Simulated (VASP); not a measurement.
Write the native input for VASP 6.6.1 that does the following.

- Task: relaxation of cell and atoms
- Functional: PBE
- Potentials or basis: VASP PAW PBE potentials, release 64 (Hf_pv, Si)
- Cutoff: 600 eV
- k mesh: 5 × 5 × 5
- Occupations: gaussian, width 0.2 eV
- Spin: no spin polarisation
- Dipole correction: no
- Further INCAR settings: ALGO = Fast; EDIFF = 1e-06; IBRION = 2; EDIFFG = -0.08; NSW = 36; ISIF = 3

The structure of Hf4Si lies in POSCAR:

```
Hf4Si
1.0
   -3.3950000000      3.3950000000      2.1150000000
    3.3950000000     -3.3950000000      2.1150000000
    3.3950000000      3.3950000000     -2.1150000000
Hf Si
4 1
Direct
    0.2000000000      0.4000000000      0.6000000000
    0.4000000000      0.8000000000      0.2000000000
    0.6000000000      0.2000000000      0.8000000000
    0.8000000000      0.6000000000      0.4000000000
    0.0000000000      0.0000000000      0.0000000000
```

One way to write it, as run:

INCAR

```
SYSTEM = Hf4Si
  PREC = Accurate
  ENCUT = 600
  EDIFF = 1E-6
  ISMEAR = 0
  SIGMA = 0.2
  LREAL = .FALSE.
  LASPH = .TRUE.
  NELM = 60
  ALGO = Fast
  ISIF = 3
  LWAVE = .FALSE.
  LCHARG = .FALSE.
  GGA = PE
  IBRION = 2
  NSW = 36
  EDIFFG = -0.08
```

KPOINTS

```
Automatic mesh
0
G
  5 5 5
  0 0 0
```

Potentials or basis: VASP PAW PBE potentials, release 64 (Hf_pv, Si).

Command:

```console
$ cat potpaw_PBE.64/Hf_pv/POTCAR potpaw_PBE.64/Si/POTCAR > POTCAR
$ mpirun -np 1 vasp_std > vasp.out
```

Results of the run:

- Relaxed volume: 20.27 Å³/atom
- Relaxed cell: a = 5.357 Å, b = 5.357 Å, c = 5.357 Å, α = 98.66°, β = 98.66°, γ = 134.32°
- Space group after relaxing (to 0.1 Å): I4/m (No. 87)
- Energy gained by relaxing: 44.3 meV/atom
- Ionic steps: 5
- Pressure after relaxing: 0.0 GPa
- Largest force after relaxing: 0.066 eV/Å
- Band gap on the k mesh: zero (bands 22 and 23 overlap by 0.31 eV)

Caveat: spin-orbit coupling is left out, which moves the levels of the heavy elements; the relaxation stopped at a loose force limit of 0.08 eV/Å, so its end isn't a converged minimum.

Run time: 12 min on 1 thread of Intel Xeon 8259CL (shared host), peak memory 0.3 GiB.
